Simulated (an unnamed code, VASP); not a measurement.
**One calculation of NaH, two programs**

The input POSCAR:

```
NaH
1.0
    0.0000000000      2.6982009828      2.4008973893
    2.6982009828      0.0000000000      2.4008973893
    2.6982009828      2.6982009828      0.0000000000
Na H
1 1
Direct
    0.0000000000      0.0000000000      0.0000000000
    0.2500000000      0.2500000000      0.2500000000
```

File INCAR.step1:

```
  PREC = Accurate
  ENCUT = 520
  ISMEAR = 0
  SIGMA = 0.01
  LREAL = False
  LASPH = True
  NELM = 100
  NBANDS = 11
  GGA = PE
  ALGO = Normal
  EDIFF = 1E-4
  LWAVE = True
  LCHARG = False
```

File INCAR.step2:

```
  PREC = Accurate
  ENCUT = 520
  EDIFF = 1E-6
  ISMEAR = 0
  SIGMA = 0.01
  LREAL = False
  LASPH = True
  NELM = 100
  ALGO = Normal
  ISIF = 2
  LWAVE = False
  LCHARG = False
  METAGGA = R2SCAN
  LMIXTAU = True
  NBANDS = 11
  ISTART = 1
```

File KPOINTS:

```
regular mesh
0
Gamma
  8 8 8
```

Input for the unnamed code:

```yaml
crystal:
  lattice:
    - [0.0, 2.6982009828, 2.4008973893]
    - [2.6982009828, 0.0, 2.4008973893]
    - [2.6982009828, 2.6982009828, 0.0]
  atoms:
    - { symbol: Na, position: [0.0, 0.0, 0.0] }
    - { symbol: H, position: [0.25, 0.25, 0.25] }
kpoints:
  mp_grid: { grid: [8, 8, 8] }
  band_path:
    path:
      - [0.0, 0.0, 0.0]
      - [-0.5, -0.5, 0.0]
      - [-0.375, -0.375, 0.25]
      - [-0.375, 0.0, 0.375]
      - [0.0, 0.0, 0.5]
      - [-0.5, -0.25, 0.25]
    npoints: 1
hamiltonian:
  xc: r2scan
scf:
  occupations: { method: fixed }
  n_extra_bands: 4
output:
  forces: true
  stress: true
  eigenvalues: true
```

Change from the starting cell: epitaxial_xy strain +3.9%.

Alike in both runs: task single point; functional r2SCAN; k mesh 8 × 8 × 8; no spin polarisation.

```csv
,VASP,unnamed code
version,VASP 6.6.1,unnamed code
potentials or method,"VASP PAW PBE potentials, release 64 (Na_pv, H)","plane waves, PAW"
plane-wave cutoff (eV),520,500
occupations,"gaussian, width 0.01 eV",fixed
valence electrons in the cell,8,10
```

|  | VASP | unnamed code | unnamed code less VASP |
| --- | --- | --- | --- |
| gap on the k mesh at the Fermi level (eV) | 3.84 | 3.84 | -0.002 |
| pressure (GPa) | -0.2 | -0.1 | +0.09 |
| traceless stress, the component that is largest in VASP (GPa) | 0.12 | 0.08 | -0.042 |

VASP's potentials were made for PBE, not for r2SCAN. VASP's potentials hold 8 valence electrons a cell and the unnamed code's 10, so a difference there can come from the potentials and not from the codes.
